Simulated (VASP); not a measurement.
# Ru2Rh (I4/mcm) in VASP: further runs, part 2 of 2

VASP 6.6.1. Earlier steps stand in the parts before.

## 3. Relaxation of cell and atoms, PBEsol

This run uses another cell than the first one, of 11.55 Å³/atom.

File INCAR:

```
SYSTEM = Ru2Rh
PREC = Accurate
ENCUT = 600
EDIFF = 1E-6
ISMEAR = -1
SIGMA = 0.1
LREAL = .FALSE.
LASPH = .TRUE.
NELM = 60
ALGO = Normal
ISIF = 3
LWAVE = .FALSE.
LCHARG = .FALSE.
GGA = PS
IBRION = 2
NSW = 60
EDIFFG = -0.01
```

File KPOINTS:

```
regular mesh
0
G
  7 7 7
  0 0 0
```

File POSCAR:

```
Ru2Rh
1.0
   -2.7068164900      2.7068164900      2.3649162300
    2.7068164900     -2.7068164900      2.3649162300
    2.7068164900      2.7068164900     -2.3649162300
Rh Ru
2 4
Direct
    0.2500000000      0.2500000000      0.0000000000
    0.7500000000      0.7500000000      0.0000000000
    0.6660000000      0.1660000000      0.8320000000
    0.1660000000      0.3340000000      0.5000000000
    0.3340000000      0.8340000000      0.1680000000
    0.8340000000      0.6660000000      0.5000000000
```

Potentials or basis: VASP PAW PBE potentials, release 64 (Rh_pv, Ru_pv).

Started as:

```
> cat potpaw_PBE.64/Rh_pv/POTCAR potpaw_PBE.64/Ru_pv/POTCAR > POTCAR
> mpirun -np 1 vasp_std > vasp.out
```

OUTCAR:

```text
SYSTEM = Ru2Rh
   PREC = Accurate
   ENCUT = 600
   EDIFF = 1E-6
   ISMEAR = -1
   LREAL = .FALSE.
   LASPH = .TRUE.
   NELM = 60
   ISIF = 3
   GGA = PS
   IBRION = 2
   NSW = 60
   EDIFFG = -0.01

 ion  position               nearest neighbor table
   1  0.250  0.250  0.000-   3 2.34   5 2.34   4 2.34   6 2.34   4 2.34   6 2.34   5 2.34   3 2.34
                             2 2.36   2 2.36
   2  0.750  0.750  0.000-   3 2.34   5 2.34   4 2.34   6 2.34   6 2.34   4 2.34   3 2.34   5 2.34
                             1 2.36   1 2.36
   3  0.666  0.166  0.832-   1 2.34   2 2.34   1 2.34   2 2.34   5 2.54   5 2.69   5 2.69   4 2.86
                             6 2.86   6 2.86   4 2.86   4 2.97   6 2.97   6 2.97   4 2.97
   4  0.166  0.334  0.500-   2 2.34   1 2.34   1 2.34   2 2.34   6 2.54   6 2.69   6 2.69   5 2.86
                             3 2.86   5 2.86   3 2.86   3 2.97   5 2.97   5 2.97   3 2.97
   5  0.334  0.834  0.168-   1 2.34   2 2.34   1 2.34   2 2.34   3 2.54   3 2.69   3 2.69   6 2.86
                             4 2.86   6 2.86   4 2.86   6 2.97   4 2.97   4 2.97   6 2.97
   6  0.834  0.666  0.500-   1 2.34   2 2.34   2 2.34   1 2.34   4 2.54   4 2.69   4 2.69   5 2.86
                             3 2.86   5 2.86   3 2.86   3 2.97   5 2.97   3 2.97   5 2.97

  LATTYP: Found a body centered tetragonal cell.
 ALAT       =     5.4136329800
 C/A-ratio  =     0.8736891617

  Lattice vectors:

 A1 = (  -2.7068164900,   2.7068164900,   2.3649162300)
[... 184 lines left out ...]
  ---------------------------------------------------
  free energy    TOTEN  =       -48.11584689 eV

  energy without entropy =      -47.90890446  energy(sigma->0) =      -48.01237567

------------------------ aborting loop because EDIFF is reached ----------------------------------------

  FORCE on cell =-STRESS in cart. coord.  units (eV):
  Direction    XX          YY          ZZ          XY          YZ          ZX
  --------------------------------------------------------------------------------------
  -------------------------------------------------------------------------------------
  Total       51.0709586     51.0709586     41.9107789      0.0000000      0.0000000      0.0000000
  in kB     1180.5685561   1180.5685561    968.8196399      0.0000000      0.0000000      0.0000000
  external PRESSURE =    1109.9855840 kB  Pullay stress =       0.0000000 kB
[... 2712 lines left out ...]
     50       9.8850      0.00016
     51      12.0932      0.00000

 [... further k-points ...]

[... ionic steps 4 to 20 ...]

--------------------------------------- Ionic step       21  -------------------------------------------

 number of electron      86.0000002 magnetization

------------------------ aborting loop because EDIFF is reached ----------------------------------------
[... 75 lines left out ...]
--------------------------------------- Ionic step       23  -------------------------------------------

 number of electron      86.0000003 magnetization

 Free energy of the ion-electron system (eV)
  ---------------------------------------------------
  ext. energy  EPLUGINS =         0.00000000
  ---------------------------------------------------
  free energy    TOTEN  =       -54.13018756 eV

  energy without entropy =      -53.83610795  energy(sigma->0) =      -53.98314776

 E-fermi :  11.7223     XC(G=0): -13.8646

 val. band max:       11.7057620093   @ k =   0.4286   0.2857   0.1429
 cond. band min:      11.7266144185   @ k =  -0.4286  -0.4286   0.1429
 fundamental gap:      0.0208524091
 Fermi energy:        11.7223403727
[... 1329 lines left out ...]
  FREE ENERGIE OF THE ION-ELECTRON SYSTEM (eV)
  ---------------------------------------------------
  free  energy   TOTEN  =       -54.1301875630 eV

  energy  without entropy=      -53.8361079537  energy(sigma->0) =      -53.98314776

 reached required accuracy - stopping structural energy minimisation
```

OSZICAR:

```text
N       E                     dE             d eps       ncg     rms          rms(c)
DAV:   1     0.125269219184E+04    0.12527E+04   -0.56507E+04  4080   0.219E+03
DAV:   2     0.410937212991E+01   -0.12486E+04   -0.12215E+04  4182   0.659E+02
DAV:   3    -0.498644269900E+02   -0.53974E+02   -0.51465E+02  4476   0.140E+02
DAV:   4    -0.512332520702E+02   -0.13688E+01   -0.13493E+01  4596   0.189E+01
[... 242 lines left out ...]
DAV:   2    -0.541302186691E+02    0.35849E-03   -0.11935E-03  4100   0.225E-01    0.402E-02
DAV:   3    -0.541302166617E+02    0.20074E-05   -0.23453E-04  4794   0.912E-02    0.480E-02
DAV:   4    -0.541301900333E+02    0.26628E-04   -0.89335E-05  4792   0.653E-02    0.142E-02
DAV:   5    -0.541301878378E+02    0.21955E-05   -0.76232E-06  3780   0.153E-02    0.405E-03
DAV:   6    -0.541301875630E+02    0.27483E-06   -0.80509E-07  2073   0.544E-03
  23 F= -.54130188E+02 E0= -.53983148E+02  d E =-.339725E-04
```

Run time: 36 min. Hardware: 1 thread of Intel Xeon Platinum 8259CL at 2.50GHz (Skylake/Cascade Lake), shared host; peak memory 0.31 GiB.

Results:

- Free energy: -54.1302 eV
- Relaxed volume: 14.38 Å³/atom
- Relaxed cell: a = 4.851 Å, b = 4.851 Å, c = 4.851 Å, α = 105.24°, β = 105.24°, γ = 118.30°
- Space group after relaxing (to 0.1 Å): I4/mcm (No. 140)
- Pressure after relaxing: 0.0 GPa
- Largest force after relaxing: 0.005 eV/Å
- Band gap on the k mesh: zero (bands 43 and 44 overlap by 0.41 eV)

Forces in eV/Å, atoms in the order of the input:
```
Rh   0.000  0.000  0.000
Rh   0.000  0.000  0.000
Ru  -0.004 -0.004  0.000
Ru   0.004 -0.004  0.000
Ru   0.004  0.004  0.000
Ru  -0.004  0.004  0.000
```

Final structure:
```xyz
6
Lattice="-2.9448 2.9448 2.4874 2.9448 -2.9448 2.4874 2.9448 2.9448 -2.4874" Properties=species:S:1:pos:R:3 pbc="T T T"
Rh    0.0000    0.0000    1.2437
Rh    0.0000    0.0000    3.7311
Ru    0.8053    3.7502    0.0000
Ru    2.1395    0.8053    0.0000
Ru    2.1395   -0.8053    2.4874
Ru    0.8053    2.1395    2.4874
```

Caveat: the volume moved by over 15 % at a fixed basis, so the end points are rough; the PAW data sets were made with another functional, which shifts forces and pressure a little.

The gap in the log of VASP goes by the Fermi energy; the results here count the filled bands.